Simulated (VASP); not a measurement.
# BiN in VASP: settings compared

The runs below take BiN through single point, with PBEsol, PBE.

Program: VASP 6.6.1. These are calculated values, not measurements. Logs are shortened: lines on timing, memory, paths and dates and some standing lists are left out, and cuts for length are marked.

**1. The cell of the first run**

The structure is hexagonal, space group P-6m2 (No. 187). The conventional cell has a = 3.489 Å, b = 3.489 Å, c = 3.265 Å, α = 90.00°, β = 90.00°, γ = 120.00°. Within 3.4 Å of Bi (site symmetry -6m2) lie 6 N at 2.59 Å and 2 Bi at 3.27 Å. N (site symmetry -6m2) has 6 Bi at 2.59 Å and 2 N at 3.27 Å within 3.4 Å.

**2. Single point, PBEsol**

INCAR reads:

```
SYSTEM = BiN
PREC = Accurate
ENCUT = 520
EDIFF = 1E-6
ISMEAR = 0
SIGMA = 0.05
LREAL = .False.
LASPH = .True.
NELM = 80
ALGO = Normal
ISIF = 2
LWAVE = .False.
LCHARG = .True.
GGA = PS
LELF = .True.
LVHAR = .True.
NBANDS = 17
```

KPOINTS reads:

```
Automatic mesh
0
Gamma
  12 12 10
  0 0 0
```

POSCAR reads:

```
BiN
1.0
    3.4893699739      0.0000000000      0.0000000000
   -1.7446849870      3.0218830406      0.0000000000
    0.0000000000      0.0000000000      3.2651770091
Bi N
1 1
Direct
    0.0000000000      0.0000000000      0.0000000000
    0.6666666667      0.3333333333      0.5000000000
```

Potentials or basis: VASP PAW PBE potentials, release 64 (Bi_d, N).

On the command line:

```sh
cat potpaw_PBE.64/Bi_d/POTCAR potpaw_PBE.64/N/POTCAR > POTCAR
mpirun -np 1 vasp_std > vasp.out
```

OUTCAR:

```text
SYSTEM = BiN
   PREC = Accurate
   ENCUT = 520
   EDIFF = 1E-6
   ISMEAR = 0
   LREAL = .False.
   LASPH = .True.
   NELM = 80
   ISIF = 2
   GGA = PS

 ion  position               nearest neighbor table
   1  0.000  0.000  0.000-   2 2.59   2 2.59   2 2.59   2 2.59   2 2.59   2 2.59
   2  0.667  0.333  0.500-   1 2.59   1 2.59   1 2.59   1 2.59   1 2.59   1 2.59

  LATTYP: Found a hexagonal cell.
 ALAT       =     3.4893699739
 C/A-ratio  =     0.9357497295

  Lattice vectors:

 A1 = (   3.4893699739,   0.0000000000,   0.0000000000)
 A2 = (  -1.7446849870,   3.0218830406,   0.0000000000)
 A3 = (   0.0000000000,   0.0000000000,   3.2651770091)

Analysis of symmetry for initial positions (statically):
=====================================================================
 Subroutine PRICEL returns:
 Original cell was already a primitive cell.

 Routine SETGRP: Setting up the symmetry group for a
 hexagonal supercell.

 Subroutine GETGRP returns: Found 12 space group operations
 (whereof 12 operations were pure point group operations)
 out of a pool of 24 trial point group operations.

The static configuration has the point symmetry D_3h.

Analysis of symmetry for dynamics (positions and initial velocities):
=====================================================================
 Subroutine PRICEL returns:
 Original cell was already a primitive cell.

 Routine SETGRP: Setting up the symmetry group for a
 hexagonal supercell.

 Subroutine GETGRP returns: Found 12 space group operations
 (whereof 12 operations were pure point group operations)
 out of a pool of 24 trial point group operations.

The dynamic configuration has the point symmetry D_3h.

 Subroutine INISYM returns: Found 12 space group operations
 (whereof 12 operations are pure point group operations),
 and found     1 'primitive' translations

----------------------------------------------------------------------------------------

                                     Primitive cell

  volume of cell :      34.4296

  direct lattice vectors                    reciprocal lattice vectors
     3.489369974  0.000000000  0.000000000     0.286584686  0.165459746  0.000000000
    -1.744684987  3.021883041  0.000000000     0.000000000  0.330919492  0.000000000
     0.000000000  0.000000000  3.265177009     0.000000000  0.000000000  0.306262110

  length of vectors
[... 74 lines left out ...]
   ISTART =      0    job   : 0-new  1-cont  2-samecut
   ICHARG =      2    charge: 1-file 2-atom 10-const
   ISPIN  =      1    spin polarized calculation?
   LNONCOLLINEAR =      F non collinear calculations
   LSORBIT =      F    spin-orbit coupling
   LASPH  =      T    aspherical Exc in radial PAW
   ENCUT  =  520.0 eV  38.22 Ry    6.18 a.u.   6.49  6.49  6.07*2*pi/ulx,y,z
   NELM   =     80;   NELMIN=  2; NELMDL= -5     # of ELM steps
   EDIFF  = 0.1E-05   stopping-criterion for ELM
   LREAL  =      F    real-space projection
   EDIFFG = 0.1E-04   stopping-criterion for IOM
   NSW    =      0    number of steps for IOM
   IBRION =     -1    ionic relax: 0-MD 1-quasi-New 2-CG
   NFREE  =      0    steps in history (QN), initial steepest desc. (CG)
   ISIF   =      2    stress and relaxation
   ISYM   =      2    0-nonsym 1-usesym 2-fastsym
   POTIM  = 0.5000    time-step for ionic-motion
   TEBEG  =    0.0;   TEEND  =   0.0 temperature during run
   PSTRESS=    0.0 pullay stress
   NELECT =      20.0000    total number of electrons
   NUPDOWN=      -1.0000    fix difference up-down
   EMIN   =  10.00;   EMAX   =-10.00  energy-range for DOS
   EFERMI =   0.00;   METHOD = LEGACY
   ISMEAR =     0;   SIGMA  =   0.05  broadening in eV -4-tet -1-fermi 0-gaus
   EFERMI_NEDOS =   21; number of points for ismear=-14 and -15
   IALGO  =     38    algorithm
   IMIX   =      4    mixing-type and parameters
     AMIX     =   0.40;   BMIX     =  1.00
     AMIX_MAG =   1.60;   BMIX_MAG =  1.00
  volume/ion in A,a.u.               =      17.21       116.17
  Fermi-wavevector in a.u.,A,eV,Ry     =   1.365970  2.581308 25.386742  1.865873
  Thomas-Fermi vector in A             =   2.492151
   LORBIT       =      0    0 simple, 1 ext, 2 COOP (PROOUT), +10 PAW based schemes
   GGA     = PS    functional components
   LHFCALC =     F    Hartree Fock is set to
   AEXX    =    0.0000 exact exchange contribution
   IVDW    =     0    specifies the selected vdW correction
   LEPSILON=     F    determine dielectric tensor
   LRPA    =     F    only Hartree local field effects (RPA)
 non-spin polarized calculation
 Gauss-broadening in eV      SIGMA  =   0.05
  energy-cutoff  :      520.00
  volume of cell :       34.43
 maximum number of plane-waves:       960
 NGX is ok and might be reduce to    28
   NGX = 13   NGY = 13   NGZ = 13

 number of electron      20.0000000 magnetization

 Free energy of the ion-electron system (eV)
  ---------------------------------------------------
  ext. energy  EPLUGINS =         0.00000000
  ---------------------------------------------------
  free energy    TOTEN  =       -11.14118885 eV

  energy without entropy =      -11.14055155  energy(sigma->0) =      -11.14087020

 E-fermi :   8.1960     XC(G=0): -11.3551

 val. band max:        8.1710016562   @ k =   0.1667   0.1667   0.2000
 cond. band min:       8.2440099891   @ k =   0.2500   0.2500   0.4000
 fundamental gap:      0.0730083329
 Fermi energy:         8.1959823122

 k-point     1 :       0.0000    0.0000    0.0000
  band No.  band energies     occupation
      1     -14.8872      2.00000
      2     -14.7463      2.00000
      3     -14.7463      2.00000
      4     -14.5634      2.00000
      5     -14.5634      2.00000
      6      -7.8878      2.00000
[... 457 lines left out ...]
      4     -14.6286      2.00000
      5     -14.5843      2.00000
      6      -6.3333      2.00000
[... 9 lines left out ...]
     16      21.6516      0.00000
     17      22.4441      0.00000

 [... further k-points ...]
[... 5 lines left out ...]
  --------------------------------------------------------------------------------------
  -------------------------------------------------------------------------------------
  Total       -0.9491749     -0.9491749     -1.0734087      0.0000000      0.0000000     -0.0000000
  in kB      -44.1697978    -44.1697978    -49.9510101      0.0000000      0.0000000     -0.0000000
  external PRESSURE =     -46.0968686 kB  Pullay stress =       0.0000000 kB

 VOLUME and BASIS-vectors are now :
 -----------------------------------------------------------------------------
  energy-cutoff  :      520.00
  volume of cell :       34.43
      direct lattice vectors                 reciprocal lattice vectors
     3.489369974  0.000000000  0.000000000     0.286584686  0.165459746  0.000000000
    -1.744684987  3.021883041  0.000000000     0.000000000  0.330919492  0.000000000
     0.000000000  0.000000000  3.265177009     0.000000000  0.000000000  0.306262110

 POSITION                                       TOTAL-FORCE (eV/Angst)
 -----------------------------------------------------------------------------------
      0.00000      0.00000      0.00000        -0.000000      0.000000      0.000000
      1.74468      1.00729      1.63259         0.000000     -0.000000      0.000000
 -----------------------------------------------------------------------------------
    total drift:                               -0.000000      0.000000      0.000000

  FREE ENERGIE OF THE ION-ELECTRON SYSTEM (eV)
  ---------------------------------------------------
  free  energy   TOTEN  =       -11.1411888516 eV

  energy  without entropy=      -11.1405515528  energy(sigma->0) =      -11.14087020
```

OSZICAR:

```text
N       E                     dE             d eps       ncg     rms          rms(c)
DAV:   1     0.164978475457E+03    0.16498E+03   -0.10720E+04  3924   0.144E+03
DAV:   2    -0.650665063891E+00   -0.16563E+03   -0.15965E+03  4258   0.374E+02
DAV:   3    -0.127525895547E+02   -0.12102E+02   -0.11987E+02  4544   0.101E+02
DAV:   4    -0.130222301633E+02   -0.26964E+00   -0.26945E+00  4803   0.159E+01
DAV:   5    -0.130308096023E+02   -0.85794E-02   -0.85790E-02  5370   0.263E+00    0.767E+00
DAV:   6    -0.115448455959E+02    0.14860E+01   -0.16882E+01  5626   0.219E+01    0.491E+00
DAV:   7    -0.111582033068E+02    0.38664E+00   -0.22485E+00  4424   0.757E+00    0.160E+00
DAV:   8    -0.111873456246E+02   -0.29142E-01   -0.49025E-01  4083   0.449E+00    0.216E+00
DAV:   9    -0.111411748950E+02    0.46171E-01   -0.88437E-02  4039   0.191E+00    0.315E-01
DAV:  10    -0.111411959044E+02   -0.21009E-04   -0.12843E-03  4899   0.286E-01    0.233E-01
DAV:  11    -0.111412037002E+02   -0.77958E-05   -0.15750E-04  4854   0.101E-01    0.917E-02
DAV:  12    -0.111411909177E+02    0.12783E-04   -0.52408E-05  4240   0.431E-02    0.190E-02
DAV:  13    -0.111411891700E+02    0.17477E-05   -0.44479E-06  4834   0.139E-02    0.541E-03
DAV:  14    -0.111411888516E+02    0.31835E-06   -0.19733E-07  2143   0.393E-03
   1 F= -.11141189E+02 E0= -.11140870E+02  d E =-.637299E-03
```

stdout:

```text
POSCAR found type information on POSCAR BiN
 POSCAR found :  2 types and       2 ions
 scaLAPACK will be used
 -----------------------------------------------------------------------------
|                                                                             |
|                                                                             |
|     You enforced a specific xc type in the INCAR file but a different       |
|     I HOPE YOU KNOW WHAT YOU ARE DOING!                                     |
|                                                                             |
 -----------------------------------------------------------------------------

 LDA part: xc-table for (Slater+PW92), standard interpolation
 POSCAR, INCAR and KPOINTS ok, starting setup
 FFT: planning ... GRIDC
 FFT: planning ... GRID_SOFT
 FFT: planning ... GRID
 WAVECAR not read
 entering main loop
```

Wall time 26 s (1 thread of Intel Xeon 6975P-C (Granite Rapids), shared host); peak memory 0.19 GiB.

Results:

* Free energy: -11.1412 eV
* Pressure: -4.6 GPa
* Band gap on the k mesh: zero (band 10 reaches 9.05 eV, above the bottom of band 11 at 6.47 eV)

Levels at points of the mesh, in eV from the Fermi level:
```tsv
k point	band 6	band 7	band 8	band 9	band 10	band 11	band 12	band 13	band 14	band 15
(0.00, 0.00, 0.00)	-16.08	-7.66	-2.47	-1.54	-1.54	4.55	4.55	7.24	7.44	8.26
(0.50, 0.00, 0.00)	-13.73	-10.94	-3.09	-2.60	-1.06	1.76	5.42	5.81	6.99	13.08
(0.00, 0.00, 0.50)	-13.59	-12.03	-0.86	-0.86	-0.08	0.69	5.41	5.41	10.88	11.68
(0.50, 0.00, 0.50)	-12.44	-9.34	-5.38	-5.22	-1.18	2.59	2.61	3.07	8.52	11.72
```

Caveat: the PAW data sets were made with another functional, which shifts forces and pressure a little; spin-orbit coupling is left out, which moves the levels of the heavy elements.

**3. Single point, PBE (volume scaled by 1.020)**

INCAR reads:

```
PREC = Accurate ; ENCUT = 520
EDIFF = 1E-7 ; ISMEAR = 0
SIGMA = 0.05 ; LREAL = False
LASPH = True ; NELM = 80
ALGO = Normal ; ISIF = 2
LWAVE = False ; LCHARG = False
GGA = PE ; NBANDS = 17
```

KPOINTS reads:

```
Automatic mesh
0
Gamma
  12 12 10
```

POSCAR reads:

```
BiN
1.0
    3.5160585283      0.0000000000      0.0000000000
   -1.7580292641      3.0449960067      0.0000000000
    0.0000000000      0.0000000000      3.2801125772
Bi N
1 1
Direct
    0.0000000000      0.0000000000      0.0000000000
    0.6666666667      0.3333333333      0.5000000000
```

Potentials or basis: VASP PAW PBE potentials, release 64 (Bi_d, N).

On the command line:

```sh
cat potpaw_PBE.64/Bi_d/POTCAR potpaw_PBE.64/N/POTCAR > POTCAR
mpirun -np 1 vasp_std > vasp.out
```

Wall time 25 s (1 thread of Intel Xeon 6975P-C (Granite Rapids), shared host); peak memory 0.19 GiB.

The run converged. Its results:

```yaml
Free_energy: -10.2540 eV
Pressure: -2.1 GPa
Band_gap_on_the_k_mesh: zero (band 10 reaches 8.89 eV, above the bottom of band 11 at 6.48 eV)
```

Levels at points of the mesh, in eV from the Fermi level:
| k point | band 6 | band 7 | band 8 | band 9 | band 10 | band 11 | band 12 | band 13 | band 14 | band 15 |
| --- | --- | --- | --- | --- | --- | --- | --- | --- | --- | --- |
| (0.00, 0.00, 0.00) | -15.90 | -7.78 | -2.34 | -1.49 | -1.49 | 4.49 | 4.49 | 7.33 | 7.35 | 8.29 |
| (0.50, 0.00, 0.00) | -13.65 | -10.85 | -2.99 | -2.55 | -0.99 | 1.75 | 5.40 | 5.71 | 7.08 | 13.05 |
| (0.00, 0.00, 0.50) | -13.51 | -11.86 | -0.82 | -0.82 | -0.10 | 0.65 | 5.30 | 5.30 | 10.82 | 11.76 |
| (0.50, 0.00, 0.50) | -12.45 | -9.30 | -5.20 | -5.05 | -1.12 | 2.58 | 2.61 | 3.07 | 8.55 | 11.66 |

Caveat: spin-orbit coupling is left out, which moves the levels of the heavy elements.

[end of part 1 of 3]
